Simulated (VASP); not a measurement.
# BP (P1) in VASP: a series of runs, part 2 of 2

VASP 6.6.1.

## 3. Single point, PBEsol

File INCAR:

```
PREC = Accurate
ENCUT = 520
EDIFF = 1E-6
ISMEAR = -1
SIGMA = 0.069
LREAL = Auto
LASPH = True
NELM = 80
ALGO = Normal
ISIF = 2
LWAVE = False
LCHARG = True
GGA = PS
LELF = True
LVHAR = True
NBANDS = 66
```

File KPOINTS:

```
regular mesh
0
Gamma
  2 2 2
```

File POSCAR:

```
BP
1.0
    5.4161052877      0.0000000000      0.0000000000
    0.0000000000      5.4161052877      0.0000000000
    0.0000000000      0.0000000000      8.1241579315
B P
12 12
Direct
   -0.1520430192      0.0066586593      0.0285441275
   -0.0075857093      0.0003011389      0.3860295463
   -0.0282448350     -0.0758220120      0.6975111818
    0.0479361065      0.5136177848      0.0245581144
   -0.0031144151      0.6322892223      0.3854853668
   -0.0187293257      0.4893163739      0.5736967498
    0.3651834473     -0.0146069908     -0.0095187711
    0.4772715563     -0.0825779737      0.3254172337
    0.4606097680      0.1532527445      0.6481066769
    0.5425513065      0.4128250618     -0.0477281465
    0.4745760770      0.4615770682      0.3223600553
    0.5463082497      0.5804528961      0.7372577011
    0.2880867186      0.2753792478      0.1659412596
    0.2783978375      0.2063696957      0.4705647074
    0.2590839589      0.2181757808      0.8362156493
    0.1952384497      0.8113215616      0.1217131681
    0.2573555952      0.7342060002      0.5136126150
    0.2381406807      0.6890929555      0.8180723536
    0.7769941270      0.2500156345      0.2031026494
    0.7343684786      0.2675701308      0.4695287847
    0.7712826428      0.2248887227      0.8413508277
    0.7652696504      0.7593685465      0.1665365213
    0.7463241177      0.7794501354      0.5145399727
    0.7925122892      0.7571891206      0.8537910093
```

Potentials or basis: VASP PAW PBE potentials, release 64 (B, P).

Started as:

```bash
> cat potpaw_PBE.64/B/POTCAR potpaw_PBE.64/P/POTCAR > POTCAR
> mpirun -np 1 vasp_std > vasp.out
```

OUTCAR:

```text
PREC = Accurate
   ENCUT = 520
   EDIFF = 1E-6
   ISMEAR = -1
   LREAL = Auto
   LASPH = True
   NELM = 80
   ISIF = 2
   GGA = PS

 ion  position               nearest neighbor table
   1  0.848  0.007  0.029-  22 1.80  21 1.97  19 1.97  24 1.98  16 2.29
   2  0.992  0.000  0.386-   5 1.99  14 2.03  23 2.07  20 2.12  17 2.28  19 2.32  22 2.53
   3  0.972  0.924  0.698-  24 1.84  23 2.08  18 2.16  21 2.28  17 2.38  15 2.50
   4  0.048  0.514  0.025-  16 1.96  13 2.16  18 2.19  22 2.33  24 2.36  15 2.49  19 2.51
   5  0.997  0.632  0.385-   6 1.72  17 1.84  23 1.89   2 1.99  22 2.28  20 2.53
   6  0.981  0.489  0.574-   5 1.72  20 1.99  17 2.06  23 2.08  14 2.37
   7  0.365  0.985  0.990-  16 1.69  15 1.87  13 2.16  18 2.24
   8  0.477  0.917  0.325-  17 2.18  22 2.20  14 2.24  23 2.25  16 2.32  13 2.55
   9  0.461  0.153  0.648-  14 1.77  15 1.91  20 2.16  21 2.33
  10  0.543  0.413  0.952-  21 1.84  12 1.97  15 2.09  13 2.34  24 2.44  18 2.48  19 2.56
  11  0.475  0.462  0.322-  13 1.91  14 2.12  20 2.12  19 2.22  17 2.45
  12  0.546  0.580  0.737-  18 1.89  24 1.89  10 1.97  23 2.37  21 2.43  17 2.54
  13  0.288  0.275  0.166-  11 1.91   7 2.16   4 2.16  10 2.34  14 2.50   8 2.55  16 2.59  19 2.67
                            15 2.70  19 2.79
  14  0.278  0.206  0.471-   9 1.77   2 2.03  11 2.12   8 2.24   6 2.37  20 2.49  13 2.50  17 2.58
                            17 2.88
  15  0.259  0.218  0.836-   7 1.87   9 1.91  10 2.09   4 2.49   3 2.50  18 2.56  21 2.64  13 2.70
                            21 2.77  18 2.87
  16  0.195  0.811  0.122-   7 1.69   4 1.96   1 2.29   8 2.32  22 2.37  18 2.56  13 2.59
  17  0.257  0.734  0.514-   5 1.84   6 2.06   8 2.18   2 2.28   3 2.38  11 2.45  18 2.49  12 2.54
                            14 2.58  23 2.66  23 2.78  14 2.88
  18  0.238  0.689  0.818-  12 1.89   3 2.16   4 2.19   7 2.24  24 2.46  10 2.48  17 2.49  15 2.56
                            16 2.56  15 2.87
  19  0.777  0.250  0.203-   1 1.97  20 2.18  11 2.22   2 2.32   4 2.51  10 2.56  13 2.67  22 2.67
                            22 2.78  13 2.79  21 2.94
  20  0.734  0.268  0.470-   6 1.99   2 2.12  11 2.12   9 2.16  19 2.18  14 2.49   5 2.53  23 2.67
                            23 2.80
  21  0.771  0.225  0.841-  10 1.84   1 1.97   3 2.28   9 2.33  12 2.43  24 2.54  15 2.64  15 2.77
                            24 2.89  19 2.94
[... 199 lines left out ...]
   LEPSILON=     F    determine dielectric tensor
   LRPA    =     F    only Hartree local field effects (RPA)
 non-spin polarized calculation
  energy-cutoff  :      520.00
  volume of cell :      238.32
 maximum number of plane-waves:      6452
   NGX = 21   NGY = 21   NGZ = 31

 number of electron      96.0000001 magnetization

 Free energy of the ion-electron system (eV)
  ---------------------------------------------------
  ext. energy  EPLUGINS =         0.00000000
  ---------------------------------------------------
  free energy    TOTEN  =      -127.53033220 eV

  energy without entropy =     -127.41600751  energy(sigma->0) =     -127.47316986

 E-fermi :  10.0406     XC(G=0): -12.0212

 val. band max:       10.0131965998   @ k =   0.0000   0.0000   0.0000
 cond. band min:      10.0438055341   @ k =   0.5000   0.5000   0.5000
 fundamental gap:      0.0306089343
 Fermi energy:        10.0405781710

 k-point     1 :       0.0000    0.0000    0.0000
  band No.  band energies     occupation
      1      -7.8010      2.00000
      2      -6.3241      2.00000
      3      -5.5375      2.00000
      4      -4.6823      2.00000
      5      -4.2079      2.00000
      6      -3.0785      2.00000
[... 493 lines left out ...]
     59      12.6966      0.00000
     60      12.8595      0.00000
 [bands above 60 left out]

------------------------ aborting loop because EDIFF is reached ----------------------------------------

  FORCE on cell =-STRESS in cart. coord.  units (eV):
  Direction    XX          YY          ZZ          XY          YZ          ZX
  --------------------------------------------------------------------------------------
  -------------------------------------------------------------------------------------
  Total       20.5787193     11.5216670     36.8536778      4.2366834     -7.1786942     -9.5545162
  in kB      138.3491106     77.4592605    247.7643760     28.4828893    -48.2617965    -64.2342607
  external PRESSURE =     154.5242490 kB  Pullay stress =       0.0000000 kB

 VOLUME and BASIS-vectors are now :
 -----------------------------------------------------------------------------
  energy-cutoff  :      520.00
  volume of cell :      238.32
      direct lattice vectors                 reciprocal lattice vectors
     5.416105288  0.000000000  0.000000000     0.184634520  0.000000000  0.000000000
     0.000000000  5.416105288  0.000000000     0.000000000  0.184634520  0.000000000
     0.000000000  0.000000000  8.124157931     0.000000000  0.000000000  0.123089680

 POSITION                                       TOTAL-FORCE (eV/Angst)
 -----------------------------------------------------------------------------------
      4.59262      0.03606      0.23190        -0.109716      0.439826     -1.018777
      5.37502      0.00163      3.13617         0.193024     -0.104376     -0.076761
      5.26313      5.00545      5.66669         1.537477      0.082757     -0.730994
      0.25963      2.78181      0.19951         0.608107     -0.282426     -0.464797
      5.39924      3.42455      3.13174        -0.949519      1.561972     -2.536733
      5.31467      2.65019      4.66080         0.034889     -1.037377     -0.340689
[... 16 lines left out ...]
      4.04217      4.22158      4.18020        -1.450859      1.496201      2.071791
      4.29233      4.10102      6.93633        -0.557259     -0.914379      0.899032
 -----------------------------------------------------------------------------------
    total drift:                               -0.002465     -0.002724     -0.005042

  FREE ENERGIE OF THE ION-ELECTRON SYSTEM (eV)
  ---------------------------------------------------
  free  energy   TOTEN  =      -127.5303321997 eV

  energy  without entropy=     -127.4160075118  energy(sigma->0) =     -127.47316986
```

Run time: 83 s. Hardware: 1 thread of Intel Xeon 6975P-C (Granite Rapids), shared host; peak memory 0.32 GiB.

What came out:

```yaml
Free_energy: -127.5303 eV
Pressure: 15.5 GPa
Largest_force: 4.618 eV/Å
Band_gap_on_the_k_mesh: zero (band 48 reaches 10.70 eV, above the bottom of band 49 at 9.16 eV)
```

Forces in eV/Å, atoms in the order of the input:
```
B   -0.110  0.440 -1.019
B    0.193 -0.104 -0.077
B    1.537  0.083 -0.731
B    0.608 -0.282 -0.465
B   -0.950  1.562 -2.537
B    0.035 -1.037 -0.341
B    1.691  2.196 -2.432
B    0.423 -1.005 -0.124
B    2.357  0.611  1.409
B   -1.284  1.115  0.599
B   -0.046 -0.347  1.533
B    0.157 -0.157  0.024
P    0.084  1.512 -1.688
P   -1.530  0.143 -2.077
P   -0.244 -0.274 -1.088
P   -1.111 -2.194  3.909
P    1.689  0.056 -0.178
P   -0.761 -0.146 -0.160
P    0.528  0.617 -1.372
P   -0.516  0.175  2.472
P    1.259 -0.934 -1.115
P   -2.003 -2.611  2.487
P   -1.451  1.496  2.072
P   -0.557 -0.914  0.899
```

Levels at points of the mesh, in eV from the Fermi level:
```tsv
k point	band 46	band 47	band 48	band 49	band 50	band 51
(0.00, 0.00, 0.00)	-0.03	0.17	0.50	0.62	0.80	1.23
(0.50, 0.00, 0.00)	-0.87	-0.55	-0.25	0.14	0.41	0.58
(0.00, 0.50, 0.00)	-0.75	-0.49	-0.22	-0.05	0.47	0.50
(0.50, 0.50, 0.00)	-0.53	-0.17	0.27	0.61	0.76	0.89
(0.00, 0.00, 0.50)	0.14	0.25	0.66	0.72	1.00	1.11
(0.50, 0.00, 0.50)	-0.68	-0.39	-0.23	0.02	0.45	0.50
(0.00, 0.50, 0.50)	-0.68	-0.50	-0.13	-0.07	0.20	0.46
(0.50, 0.50, 0.50)	-1.44	-1.34	-1.16	-0.89	-0.82	-0.49
```

Caveat: the k points lie up to 0.58 Å⁻¹ apart; the PAW data sets were made with another functional, which shifts forces and pressure a little.

## 4. Single point, PBEsol

File INCAR:

```
PREC = Accurate ; ENCUT = 520
EDIFF = 1E-6 ; ISMEAR = -1
SIGMA = 0.069 ; LREAL = Auto
LASPH = T ; NELM = 100
ALGO = Normal ; ISIF = 2
LWAVE = F ; LCHARG = F
GGA = PS ; NBANDS = 66
```

KPOINTS is that of step 3.

File POSCAR:

```
BP
1.0
    5.4161052877      0.0000000000      0.0000000000
    0.0000000000      5.4161052877      0.0000000000
    0.0000000000      0.0000000000      8.1241579315
B P
12 12
Direct
   -0.2593969145      0.0057705673      0.0404455456
   -0.0027348065      0.0238280080      0.4106805934
    0.0343608534     -0.1214315389      0.6920272904
    0.1145474408      0.5193148675      0.0148673870
   -0.0456787649      0.7573407056      0.3552784208
    0.0147423279      0.4678793829      0.4912662991
    0.3553680916      0.0065164907     -0.0283098879
    0.4652433559     -0.2001475124      0.3118116390
    0.5329360946      0.2855827053      0.6651506588
    0.5217871238      0.4076842828     -0.0558019679
    0.4571842437      0.4312344159      0.3607854531
    0.5463416686      0.5891227793      0.7529890546
    0.3193907629      0.3277960648      0.1431098472
    0.2668122060      0.1845763601      0.4401439546
    0.2439841786      0.2099650837      0.8085151785
    0.1718988001      0.8185856376      0.1432904197
    0.2863699868      0.7192225396      0.5053660988
    0.2162138544      0.6572191290      0.8123555765
    0.8091221952      0.2651298163      0.2026724510
    0.7126067155      0.2773768086      0.4861008406
    0.8020643561      0.2077461460      0.8264483601
    0.7278100758      0.7134608348      0.1984827244
    0.7223620650      0.8243556509      0.5526128416
    0.8139553731      0.7342942555      0.8769962450
```

Started as:

```bash
> cat potpaw_PBE.64/B/POTCAR potpaw_PBE.64/P/POTCAR > POTCAR
> mpirun -np 1 vasp_std > vasp.out
```

Run time: 69 s. Hardware: 1 thread of Intel Xeon 6975P-C (Granite Rapids), shared host; peak memory 0.32 GiB.

The run converged. Its results:

```
Free energy            : -132.0599 eV
Pressure               : 21.9 GPa
Largest force          : 3.885 eV/Å
Band gap on the k mesh : zero (band 48 reaches 10.48 eV, above the bottom of band 49 at 9.12 eV)
```

Forces on the atoms (eV/Å):
```
B   -1.461 -0.458 -0.900
B   -3.329  1.020 -0.592
B   -1.315  1.139  0.015
B   -1.402  1.620  0.615
B    1.207 -3.100  1.235
B    0.171  1.290 -0.340
B    1.343 -0.632  2.764
B   -3.214 -0.490 -0.280
B   -0.927 -0.504  3.099
B    0.614 -0.222  0.845
B    1.139  2.302 -2.915
B    0.485  0.035 -0.061
P    1.215 -1.013 -0.923
P    0.905  0.505  2.424
P   -0.601 -0.706 -2.228
P    2.166  0.801 -0.247
P   -1.107 -0.289  0.436
P    1.640 -0.524  0.078
P    0.368 -0.212 -0.766
P    2.720  0.421 -1.597
P   -0.391 -0.205  0.865
P   -0.414 -0.718 -2.471
P    1.420 -0.209  0.801
P   -1.229  0.148  0.143
```

Stress tensor (GPa, compression positive):
```
22.86  0.40 -4.47
 0.40 14.87  0.26
-4.47  0.26 27.95
```

Levels at points of the mesh, in eV from the Fermi level:
| k point | band 44 | band 45 | band 46 | band 47 | band 48 | band 49 | band 50 | band 51 | band 52 | band 53 |
| --- | --- | --- | --- | --- | --- | --- | --- | --- | --- | --- |
| (0.00, 0.00, 0.00) | -0.72 | -0.14 | 0.08 | 0.30 | 0.55 | 0.77 | 0.93 | 1.17 | 1.35 | 1.74 |
| (0.50, 0.00, 0.00) | -1.27 | -1.12 | -0.82 | -0.29 | 0.04 | 0.20 | 0.32 | 0.68 | 0.80 | 1.32 |
| (0.00, 0.50, 0.00) | -1.29 | -1.14 | -0.79 | -0.56 | -0.28 | -0.18 | 0.17 | 0.79 | 1.11 | 1.28 |
| (0.50, 0.50, 0.00) | -1.68 | -1.15 | -0.76 | -0.17 | 0.03 | 0.14 | 0.47 | 0.66 | 1.02 | 1.35 |
| (0.00, 0.00, 0.50) | -0.69 | -0.42 | 0.02 | 0.47 | 0.56 | 0.96 | 1.04 | 1.41 | 1.53 | 1.63 |
| (0.50, 0.00, 0.50) | -1.05 | -0.95 | -0.66 | -0.37 | -0.25 | -0.14 | 0.43 | 0.56 | 0.85 | 1.22 |
| (0.00, 0.50, 0.50) | -1.35 | -0.88 | -0.63 | -0.57 | -0.39 | -0.18 | 0.22 | 0.54 | 0.82 | 1.04 |
| (0.50, 0.50, 0.50) | -2.04 | -1.71 | -1.48 | -1.16 | -1.11 | -0.80 | -0.46 | -0.45 | 0.00 | 0.07 |

Caveat: the k points lie up to 0.58 Å⁻¹ apart; the PAW data sets were made with another functional, which shifts forces and pressure a little.
